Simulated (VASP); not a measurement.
# Te2Mo: single point with PBE

Crystal: Te2Mo.

```
Te Mo
1.0
     3.51820    0.00000    0.00000
    -1.75910    3.04685    0.00000
     0.00000    0.00000   14.39281
Te Mo
4 2
Direct
  0.33333 0.66667 0.62362
  0.66667 0.33333 0.12362
  0.33333 0.66667 0.87638
  0.66667 0.33333 0.37638
  0.33333 0.66667 0.25000
  0.66667 0.33333 0.75000
```

This cell differs from its parent crystal: z stretched by +3 %, then relaxed in part.

```yaml
Program: VASP 6.6.1
Task: single point
Functional: PBE
Potentials_or_basis: VASP PAW PBE potentials, release 64 (Te, Mo_sv)
Cutoff: 520 eV
k_mesh: 14 × 14 × 3
Occupations: fermi-dirac, width 0.02 eV
Spin: no spin polarisation
Dipole_correction: no
Further_INCAR_settings: ALGO = Normal; EDIFF = 1e-06; NBANDS = 35
```

The pressure is 1.6 GPa, the largest force is 0.017 eV/Å and the band gap on the k mesh is 0.87 eV (least direct gap 1.13 eV).

Forces in eV/Å, atoms in the order of the input:
```
Te   0.000  0.000 -0.017
Te   0.000  0.000 -0.017
Te   0.000  0.000  0.017
Te   0.000  0.000  0.017
Mo   0.000  0.000  0.000
Mo   0.000  0.000  0.000
```

Stress tensor (GPa, compression positive):
```
1.83 0.00 0.00
0.00 1.83 0.00
0.00 0.00 1.05
```

Levels at points of the mesh, in eV from the valence-band top:
| k point | band 23 | band 24 | band 25 | band 26 | band 27 | band 28 | band 29 | band 30 |
| --- | --- | --- | --- | --- | --- | --- | --- | --- |
| (0.00, 0.00, 0.00) | -0.87 | -0.87 | -0.53 | -0.03 | 3.04 | 3.04 | 3.13 | 3.13 |
| (0.50, 0.00, 0.00) | -0.86 | -0.84 | -0.41 | -0.20 | 1.40 | 1.44 | 1.58 | 1.88 |

It took 2.9 min on 1 thread of AMD EPYC 9R45 96-Core Processor (Zen 5), with other jobs on the host, peak memory 0.37 GiB.

Caveat: the cell differs from its parent crystal (z stretched by +3 %, then relaxed in part); spin-orbit coupling is left out, which moves the levels of the heavy elements; this functional lacks dispersion, which binds layers or chains, so the pressure and a relaxed spacing across them are unreliable. A k mesh can miss the band edges.
